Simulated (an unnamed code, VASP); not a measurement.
# SnBi3: VASP beside the unnamed code

```
Sn Bi
1.0
    -2.30657    2.30657    5.43800
     2.30657   -2.30657    5.43800
     2.30657    2.30657   -5.43800
Sn Bi
1 3
Direct
  0.00000 0.00000 0.00000
  0.50000 0.50000 0.00000
  0.25000 0.75000 0.50000
  0.75000 0.25000 0.50000
```

Alike in both runs: functional LDA; k mesh 12 × 12 × 12; occupations gaussian, width 0.1 eV; no spin polarisation.

The unnamed code relaxed the structure, and its values are those at the end. VASP's run is a single point on that final structure, the one shown.

|  | VASP | unnamed code |
| --- | --- | --- |
| version | VASP 6.6.1 | unnamed code |
| potentials or method | VASP PAW LDA potentials, release 64 (Sn_d, Bi_d) | scalar-relativistic, plane waves, PAW |
| plane-wave cutoff (eV) | 520 | 420 |
| valence electrons in the cell | 59 | 59 |

```tsv
	VASP	unnamed code	unnamed code less VASP
gap on the k mesh at the Fermi level (eV)	none	none	-
pressure (GPa)	0.1	0.0	-0.06
```

LDA's correlation is that of Perdew and Zunger in VASP and of Perdew and Wang (1992) in the unnamed code. A gap of «none» marks a metal or a gap that the smearing closes.

Neither program's run includes spin-orbit coupling.

Time and hardware:

- unnamed code: 228 s of wall time on 1 thread of an Intel Xeon at 2.7 GHz, started by `dft run input.yaml --threads 1 --pin off --max-ram 2560MiB --backend cpu --events-out ev --progress --plain --runs-dir out`.

Each run was timed once on a shared host, so it is rough. The unnamed code's time covers its whole relaxation, of 6 steps. The unnamed code was a development build.
